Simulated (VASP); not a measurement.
Runs of VASP 6.6.1 on FeO. The structure is trigonal, space group R-3m (No. 166). The conventional cell has a = 3.038 Å, b = 3.038 Å, c = 7.559 Å, α = 90.00°, β = 90.00°, γ = 120.00°. Within 2.9 Å of Fe (site symmetry -3m) lie 6 O at 2.16 Å. Within 2.9 Å of O (site symmetry -3m) lie 6 Fe at 2.16 Å. 

```csv
level,potentials or basis,gap on the mesh (eV),pressure (GPa),moment (μB)
PBE,"VASP PAW PBE potentials, release 64 (Fe, O)",none,(a),4.01
LDA,"VASP PAW LDA potentials, release 64 (Fe, O)",none,(b),4.00
BLYP,"VASP PAW PBE potentials, release 64 (Fe, O)",none,5.6,4.00
revPBE,"VASP PAW PBE potentials, release 64 (Fe, O)",none,2.6,4.01
PBEsol,"VASP PAW PBE potentials, release 64 (Fe, O)",none,-9.3,4.01
```

Alike in all rows: task single point; spin collinear, ferromagnetic start; cell as given; k mesh 5 × 5 × 5; cutoff (eV) 600; smearing methfessel-paxton 0.15 eV.

**Question.** Fill in the values left out.

**Answer.** (a) -1.4; (b) -16.6.

Caveats: all runs use coarse meshes; a cell with one magnetic atom can't hold antiferromagnetic order, which such compounds often take; semilocal functionals often make such compounds metallic where correlation or magnetic order opens a gap, which also shifts bond lengths; the PAW data sets were made with another functional, which shifts forces and pressure a little (at least some runs).

A gap of «none» marks levels without a gap at the run's occupations.

Wall time of the runs with 2 atoms in the input: LDA single point, 22 s; PBE single point, 22 s; revPBE single point, 24 s; PBEsol single point, 25 s; BLYP single point, 36 s. They ran on one MPI rank of AMD EPYC 7R43 (Zen 3). Launch command: `mpirun -np 1 vasp_std > vasp.out`. This isn't a like-for-like benchmark. The hosts were shared, so the times are rough.
